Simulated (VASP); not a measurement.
Set up this calculation in VASP 6.6.1, as the native input.

```
Task                   : relaxation of volume and atoms at fixed shape
Functional             : PBEsol
Potentials or basis    : VASP PAW PBE potentials, release 64 (Nb_sv)
Cutoff                 : 500 eV
k mesh                 : 10 × 10 × 10
Occupations            : methfessel-paxton, width 0.05 eV
Spin                   : no spin polarisation
Dipole correction      : no
Further INCAR settings : ALGO = Normal; EDIFF = 1e-07; IBRION = 2; EDIFFG = -0.01; NSW = 80; ISIF = 8
```

The structure of Nb lies in POSCAR:

```
Nb
1.0
    2.8820460000      0.0000000000      0.0000000000
   -0.9606819699      2.7172190377      0.0000000000
   -0.9606819699     -1.3586094550      2.3531807511
Nb
1
Direct
    0.0000000000      0.0000000000      0.0000000000
```

These files were run (other wordings do the same):

INCAR

```
PREC = Accurate
ENCUT = 500
EDIFF = 1E-7
ISMEAR = 1
SIGMA = 0.05
LREAL = F
LASPH = T
NELM = 120
ALGO = Normal
ISIF = 8
LWAVE = F
LCHARG = F
GGA = PS
IBRION = 2
NSW = 80
EDIFFG = -0.01
GGA_COMPAT = F
NELMIN = 4
```

KPOINTS

```
Automatic mesh
0
Gamma
  10 10 10
```

Potentials or basis: VASP PAW PBE potentials, release 64 (Nb_sv).

Launch:

```sh
$ cat potpaw_PBE.64/Nb_sv/POTCAR > POTCAR
$ mpirun -np 1 vasp_std > vasp.out
```

It gave:

```json
{"Relaxed volume": "17.52 Å³/atom", "Relaxed cell": "a = 2.834 Å, b = 2.834 Å, c = 2.834 Å, α = 109.47°, β = 109.47°, γ = 109.47°", "Space group after relaxing (to 0.1 Å)": "Im-3m (No. 229)", "Energy gained by relaxing": "24.4 meV/atom", "Ionic steps": "4", "Pressure after relaxing": "0.1 GPa", "Band gap on the k mesh": "zero (an odd number of electrons rules out a gap without spin polarisation)"}
```

Caveat: the PAW data sets were made with another functional, which shifts forces and pressure a little.

Wall time 21 s on 1 thread of Intel Xeon 8481C, on a shared host, peak memory 0.15 GiB.
